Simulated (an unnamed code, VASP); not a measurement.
# Zn in VASP and in the unnamed code

```
Zn
1.0
     2.61512    0.00000    0.00000
     0.00000    2.61512    0.00000
     0.00000    0.00000    2.61512
Zn
1
Direct
  0.00000 0.00000 0.00000
```

Alike in both runs: task single point; functional r2SCAN; k mesh 14 × 14 × 14; occupations fermi-dirac, width 0.1 eV; no spin polarisation.

```csv
,VASP,unnamed code
version,VASP 6.6.1,unnamed code
potentials or method,"VASP PAW PBE potentials, release 64 (Zn)","plane waves (500 eV) with PAW, scalar-relativistic"
plane-wave cutoff (eV),550,500
valence electrons in the cell,12,12
```

|  | VASP | unnamed code | unnamed code less VASP |
| --- | --- | --- | --- |
| pressure (GPa) | -1.7 | -2.0 | -0.30 |

VASP's potentials were made for PBE, not for r2SCAN. The functional is the same, so the differences come from potentials, cutoffs and numerics.

Run times:

|  | VASP | unnamed code |
| --- | --- | --- |
| wall time | not given | 3.7 s |
| run on | 1 core | 1 thread |
| processor | Intel Xeon 6975P-C (Granite Rapids) | Intel Xeon Platinum 8259CL (Skylake/Cascade Lake) |
| launch command | `mpirun -np 1 vasp_std > vasp.out` | `dft run input.yaml --threads 1 --pin off --max-ram 3584MiB --backend cpu --events-out ev --progress --plain --runs-dir out` |

Each run was timed once on a shared host, so it is rough. A run may also have computed things that aren't shown. The unnamed code was a development build. These times show the scale of the cost.
